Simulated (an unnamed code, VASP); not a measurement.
**One calculation of B5P, two programs**

```xyz
6
Lattice="4.2794 0.0000 0.0000 0.0000 4.2794 0.0000 0.0000 0.0000 4.4158" Properties=species:S:1:pos:R:3 pbc="T T T"
B     2.1397    2.1397    0.9241
B     2.1397    0.8326    2.0092
B     0.8326    2.1397    2.0092
B     2.1397    3.4468    2.0092
B     3.4468    2.1397    2.0092
P     2.1397    2.1397    3.4475
```

Alike in both runs: task relaxation of cell and atoms; functional PBE; k mesh 6 × 6 × 6; no spin polarisation.

```csv
,VASP,unnamed code
version,VASP 6.6.1,unnamed code
potentials or method,"VASP PAW PBE potentials, release 64 (B, P)","scalar-relativistic, plane waves, PAW"
plane-wave cutoff (eV),500,420
occupations,"gaussian, width 0.01 eV",fixed
valence electrons in the cell,20,20
```

```csv
,VASP,unnamed code,unnamed code less VASP
"gap on the k mesh at the Fermi level, each at its own relaxed structure (eV)",0.88,0.88,+0.006
relaxed volume (Å³/atom),13.47,13.48,+0.010
relaxed length of the cell vector where the two differ most in proportion (Å),4.413,4.416,+0.0026
```

Run times:

- unnamed code: 9.9 s of wall time on 3 threads of an Intel Xeon at 2.5 GHz (Skylake/Cascade Lake), started by `dft run input.yaml --threads 3 --pin off --max-ram 7680MiB --backend cpu --events-out ev --progress --plain --runs-dir out`.

Each time is that of a single run on a shared host, so it is rough. The unnamed code's time covers its whole relaxation, of 3 steps. The unnamed code was a development build.
